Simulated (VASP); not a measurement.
Input of a VASP 6.6.1 run:

The input POSCAR:

```
H23NO10
1.0
    6.7320510000      0.0000000000      0.0000000000
    0.0000000000      6.7320510000      0.0000000000
    0.0000000000      0.0000000000      6.7320510000
O H N
10 23 1
Direct
    0.1144227814      0.1283115651      0.4104246982
    0.2308211866      0.1124174490      0.8336241065
    0.3728284293      0.4346966474      0.5464159437
    0.5055368713      0.0086006479      0.5672714006
    0.6736134352      0.3549438351      0.7897741713
    0.0005793182      0.5673753808      0.1444582045
    0.6597246515      0.6761238143      0.3991948368
    0.6557882583      0.2716705503      0.2413528953
    1.0618160795      0.6984052854      0.5849925974
    0.3759775438      0.9747103817      0.1738548921
    0.0008764045      0.1858274692      0.3412927205
    0.2176602643      0.0920076215      0.3059097443
    0.3029537358      0.0685526595      0.7165572572
    0.2352774808      0.2577520580      0.8362384658
    0.2709426889      0.5368349111      0.5626517090
    0.3079893483      0.3174812550      0.4875780056
    0.5827050330     -0.0996575932      0.5119093720
    0.5916473301      0.0930919864      0.6409487985
    0.5473072025      0.4118952753      0.7584018600
    0.6794957436      0.3301222763      0.9265972584
   -0.0505789395      0.6941718059      0.0940426625
   -0.0366010299      0.4715056377      0.0421416891
    0.5425686763      0.5840864842      0.4197532075
    0.6989103321      0.6574816501      0.2644067907
    0.7451221032      0.3452439680      0.3275079170
    0.5753224389      0.1860354296      0.3189072691
    1.0488185547      0.8177448448      0.5043782348
    0.9447343759      0.6321401903      0.5262586395
    0.3489278379      0.9669415755      0.0267377654
    0.3979619287      0.8328219736      0.2106341737
    0.9338016007      0.9996507751      0.9016123021
    0.7752317979      0.8243698689      0.8352877897
    0.7313967170      0.9516267776      1.0580579381
    0.8368326384      0.8969331932      0.9495174650
```

Contents of INCAR.step1:

```
  PREC = Accurate
  ENCUT = 580
  ISMEAR = -1
  SIGMA = 0.05
  LREAL = Auto
  LASPH = T
  NELM = 120
  NBANDS = 67
  GGA = PE
  ALGO = Normal
  EDIFF = 1E-5
  LWAVE = T
  LCHARG = F
  GGA_COMPAT = F
```

Contents of INCAR.step2:

```
  PREC = Accurate
  ENCUT = 580
  EDIFF = 1E-6
  ISMEAR = -1
  SIGMA = 0.05
  LREAL = Auto
  LASPH = T
  NELM = 120
  ALGO = Normal
  ISIF = 2
  LWAVE = F
  LCHARG = T
  METAGGA = R2SCAN
  LMIXTAU = T
  IVDW = 12
  VDW_S6 = 1.0
  VDW_S8 = 0.78981345
  VDW_A1 = 0.49484001
  VDW_A2 = 5.73083694
  LELF = T
  LVHAR = T
  NBANDS = 67
  ISTART = 1
  GGA_COMPAT = F
```

The input KPOINTS:

```
Automatic mesh
0
Gamma
  1 1 1
```

Potentials or basis: VASP PAW PBE potentials, release 64 (O, H, N).

Command:

```sh
$ cat potpaw_PBE.64/O/POTCAR potpaw_PBE.64/H/POTCAR potpaw_PBE.64/N/POTCAR > POTCAR
$ cp INCAR.step1 INCAR
$ mpirun -np 1 vasp_gam > vasp.out
$ cp INCAR.step2 INCAR
$ mpirun -np 1 vasp_gam > vasp.out
```

Task: Estimate the pressure.

Result: -0.5 GPa.

Task: Estimate the band gap on the k mesh.

Result: 4.33 eV.

Forces in eV/Å, atoms in the order of the input:
```
O    0.266  0.142 -0.769
O   -0.314  0.531  0.624
O    0.204  0.073 -0.050
O   -0.558 -0.008 -0.426
O    0.949 -0.083 -1.313
O   -0.120 -1.096  0.094
O   -1.247 -0.394  0.686
O    1.348  0.907 -0.986
O   -1.118 -0.087 -0.855
O    0.498 -2.170 -1.280
H    0.523 -0.235  0.076
H   -1.011 -0.223  0.548
H   -0.022  0.043 -0.309
H    0.135 -0.807 -0.216
H   -0.639  0.090 -0.135
H   -0.287  0.440  0.173
H    0.142 -0.407 -0.186
H    0.826  0.686  0.729
H   -0.608  0.188 -0.354
H   -0.215 -0.404  1.741
H    0.041  0.549 -0.736
H    0.186  0.507  0.268
H    0.841  0.275  0.218
H    0.483 -0.124 -0.675
H   -0.480 -0.127 -0.011
H   -0.571 -0.763  0.721
H    0.795  0.538  0.327
H    0.522 -0.264  0.640
H   -0.222  0.881  1.142
H   -0.322  1.395  0.067
H    0.206  0.338 -0.084
H   -0.368 -0.069 -0.250
H    1.456 -0.417 -2.175
N   -1.317  0.100  2.755
```

Caveat: the k points lie up to 0.93 Å⁻¹ apart; the atoms stand as in a frame of molecular dynamics; the PAW data sets were made with another functional, which shifts forces and pressure a little.

Timing: the r2SCAN+D3(BJ) single point behind this (34 atoms in its input) needed 7.4 min of wall time on one MPI rank of Intel Xeon 8481C. The host was shared, so the time is rough.
